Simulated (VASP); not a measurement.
MgSn2N2, 5 atoms in the cell. It takes space group P-4m2 (No. 115, tetragonal). The conventional cell has a = 3.386 Å, b = 3.386 Å, c = 7.996 Å, α = 90.00°, β = 90.00°, γ = 90.00°. Sn (site symmetry 2mm) has 2 N at 2.11 Å within 2.8 Å. Mg (site symmetry -4m2) has 4 N at 2.09 Å within 2.8 Å. N (site symmetry 2mm) has 2 Mg at 2.09 Å and 2 Sn at 2.11 Å within 2.8 Å. 

- Program: VASP 6.6.1
- Task: single point
- Functional: PBE
- Potentials or basis: VASP PAW PBE potentials, release 64 (Sn_d, Mg, N)
- Cutoff: 520 eV
- k mesh: 8 × 8 × 4
- Occupations: fermi-dirac, width 0.05 eV
- Spin: no spin polarisation
- Dipole correction: no
- Further INCAR settings: ALGO = Normal; EDIFF = 1e-07; NBANDS = 28

Potentials or basis: VASP PAW PBE potentials, release 64 (Sn_d, Mg, N).

The run is started by

```sh
$ cat potpaw_PBE.64/Sn_d/POTCAR potpaw_PBE.64/Mg/POTCAR potpaw_PBE.64/N/POTCAR > POTCAR
$ mpirun -np 1 vasp_std > vasp.out
```

Hardware: 1 thread of AMD EPYC 9R45 96-Core Processor (Zen 5), with other jobs on the host.

Q: Estimate the wall time of this run.

A: Run time: 69 s on 1 thread of AMD EPYC 9R45 96-Core Processor (Zen 5), with other jobs on the host, peak memory 0.24 GiB. Counts: scf iterations 17, k points 45.
